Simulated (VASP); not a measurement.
A run of VASP 6.6.1 is set up as follows.

Contents of POSCAR:

```
Cr
1.0
    0.0000000000      1.8107819888      1.8107819888
    1.8107819888      0.0000000000      1.8107819888
    1.8107819888      1.8107819888      0.0000000000
Cr
1
Direct
    0.0000000000      0.0000000000      0.0000000000
```

File INCAR.step1:

```
SYSTEM = Cr
PREC     = Accurate       ! precision mode
ENCUT    = 520            ! plane-wave cutoff, eV
EDIFF    = 1E-6           ! SCF threshold, eV
ISMEAR   = 0              ! smearing method
SIGMA    = 0.05           ! smearing width, eV
LREAL    = .False.        ! projectors in reciprocal space
LASPH    = .True.         ! aspherical terms in the spheres
NELM     = 150            ! most SCF steps
ALGO     = Normal         ! electronic algorithm
ISIF     = 2              ! what is computed and relaxed
LWAVE    = .False.        ! write WAVECAR
LCHARG   = .True.         ! write CHGCAR
LNONCOLLINEAR= .True.         ! non-collinear magnetism
MAGMOM   = 0 0 0.05       ! initial moments
LSORBIT  = .True.         ! spin-orbit coupling
GGA_COMPAT= .False.      
LORBMOM  = .True.       
LMAXMIX  = 4              ! l up to which the mixer works
GGA      = PE             ! functional
NBANDS   = 23             ! bands
```

File KPOINTS.step1:

```
regular mesh
0
Gamma
  20 20 20
  0 0 0
```

File INCAR.step2:

```
SYSTEM = Cr
PREC     = Accurate       ! precision mode
ENCUT    = 520            ! plane-wave cutoff, eV
EDIFF    = 1E-6           ! SCF threshold, eV
ISMEAR   = -5             ! smearing method
SIGMA    = 0.05           ! smearing width, eV
LREAL    = .False.        ! projectors in reciprocal space
LASPH    = .True.         ! aspherical terms in the spheres
NELM     = 150            ! most SCF steps
ALGO     = Normal         ! electronic algorithm
ISIF     = 2              ! what is computed and relaxed
LWAVE    = .False.        ! write WAVECAR
LCHARG   = .False.        ! write CHGCAR
LNONCOLLINEAR= .True.         ! non-collinear magnetism
MAGMOM   = 0 0 0.05       ! initial moments
LORBIT   = 10             ! projections on sites
LSORBIT  = .True.         ! spin-orbit coupling
GGA_COMPAT= .False.      
LORBMOM  = .True.       
LMAXMIX  = 4              ! l up to which the mixer works
GGA      = PE             ! functional
NEDOS    = 1001           ! points of the DOS
ICHARG   = 11             ! starting density
```

File KPOINTS.step2:

```
regular mesh
0
Gamma
  30 30 30
  0 0 0
```

Potentials or basis: VASP PAW PBE potentials, release 64 (Cr_pv).

Launch:

```bash
$ cat potpaw_PBE.64/Cr_pv/POTCAR > POTCAR
$ cp INCAR.step1 INCAR
$ cp KPOINTS.step1 KPOINTS
$ mpirun -np 1 vasp_ncl > vasp.out
$ cp INCAR.step2 INCAR
$ cp KPOINTS.step2 KPOINTS
$ mpirun -np 1 vasp_ncl > vasp.out
```

Task: Estimate the net moment.

Result: 0.00 μB per cell.

Moments on the atoms (μB; x, y, z):
```
Cr  0.00 0.00 0.00
```

The VASP run behind this needed 42 min on one MPI rank of Intel Xeon 8259CL. The host was shared with other jobs, which can slow a run.
